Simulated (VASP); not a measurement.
**W: single point with PBE0**

W:

```xyz
1
Lattice="0.0000 2.0101 2.0101 2.0101 0.0000 2.0101 2.0101 2.0101 0.0000" Properties=species:S:1:pos:R:3 pbc="T T T"
W     0.0000    0.0000    0.0000
```

This isn't the form of W at room conditions, which is bcc.

* Program: VASP 6.6.1
* Task: single point
* Functional: PBE0
* Potentials or basis: VASP PAW PBE potentials, release 64 (W_sv)
* Cutoff: 520 eV
* k mesh: 6 × 6 × 6
* Occupations: fermi-dirac, width 0.05 eV
* Spin: no spin polarisation

```yaml
Pressure: -0.6 GPa
Band_gap_on_the_k_mesh: zero (bands 7 and 8 overlap by 4.36 eV)
```

Levels at points of the mesh, in eV from the Fermi level:
```tsv
k point	band 3	band 4	band 5	band 6	band 7	band 8	band 9	band 10	band 11	band 12
(0.00, 0.00, 0.00)	-40.17	-40.17	-10.61	-0.93	-0.93	-0.93	3.83	3.83	14.07	19.72
(0.50, 0.00, 0.00)	-40.35	-40.35	-6.87	-0.95	-0.95	0.67	6.38	6.38	11.99	13.70
(0.50, 0.50, 0.00)	-40.65	-40.65	-6.61	-5.73	3.43	6.55	7.05	7.05	13.23	13.23
```

Wall time 14 min on 1 thread of Intel(R) Xeon(R) Platinum 8259CL CPU @ 2.50GHz (Skylake/Cascade Lake), on a shared host, peak memory 0.15 GiB.

Caveat: the k points lie up to 0.45 Å⁻¹ apart, too coarse for converged energies and pressures of a metal; the PAW data sets were made with another functional, which shifts forces and pressure a little; spin-orbit coupling is left out, which moves the levels of the heavy elements.
